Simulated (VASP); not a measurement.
Write the native input for VASP 6.6.1 that does the following.

```yaml
Task: single point
Functional: PBEsol
Potentials_or_basis: VASP PAW PBE potentials, release 64 (Mg_sv, Si, O, H)
Cutoff: 620 eV
k_mesh: 3 × 3 × 1
Occupations: gaussian, width 0.1 eV
Spin: no spin polarisation
Dipole_correction: no
Further_INCAR_settings: ALGO = Normal; EDIFF = 1e-06; NBANDS = 64; NELMDL = -8
```

The structure of Mg8Si4HO lies in POSCAR:

```
Mg8Si4HO
1.0
    6.3910000000      0.0000000000      0.0000000000
    0.0000000000      6.3910000000      0.0000000000
    0.0000000000      0.0000000000     15.7932500000
Mg Si O H
8 4 1 1
Direct
    0.2315750592      0.8631670472      0.3394413980
    0.4588870966      0.4582988732      0.2779186931
    0.2431167976      0.2439709908      0.1448658034
    0.2673298023      0.7717183686      0.1423579618
    0.7582291234      0.7579021401      0.1524508366
    0.7705738399      0.2662448061      0.1421359882
    0.8645347284      0.2302425743      0.3386024314
    0.7649227082      0.7645766319      0.3575482331
    0.0000000000      0.0000000000      0.0633182000
    0.0360423939      0.5429554326      0.2617704526
    0.5423358021      0.0352660451      0.2616394155
    0.5000000000      0.5000000000      0.0633182000
   -0.0164389943      0.9826819171      0.4059011744
    0.0019939142      1.0047743768      0.4666148176
```

These files were run (other wordings do the same):

INCAR

```
ALGO = Normal
EDIFF = 1E-6
ENCUT = 620
GGA = PS
GGA_COMPAT = False
ISIF = 2
ISMEAR = 0
LASPH = True
LCHARG = False
LREAL = False
LWAVE = False
NBANDS = 64
NELM = 120
NELMDL = -8
PREC = Accurate
SIGMA = 0.1
```

KPOINTS

```
k-points
0
Gamma
  3 3 1
```

Potentials or basis: VASP PAW PBE potentials, release 64 (Mg_sv, Si, O, H).

Command:

```console
$ cat potpaw_PBE.64/Mg_sv/POTCAR potpaw_PBE.64/Si/POTCAR potpaw_PBE.64/O/POTCAR potpaw_PBE.64/H/POTCAR > POTCAR
$ mpirun -np 1 vasp_std > vasp.out
```

It gave:

```
Largest force          : 0.510 eV/Å
Band gap on the k mesh : zero (an odd number of electrons rules out a gap without spin polarisation)
```

Caveat: there is no dipole correction, which matters where the two faces differ; the PAW data sets were made with another functional, which shifts forces and pressure a little; an odd number of electrons without spin polarisation forces a metal; a magnetic or distorted state may lie lower.

Run time: 15 min on 1 thread of AMD EPYC 7571 (shared host), peak memory 0.82 GiB.
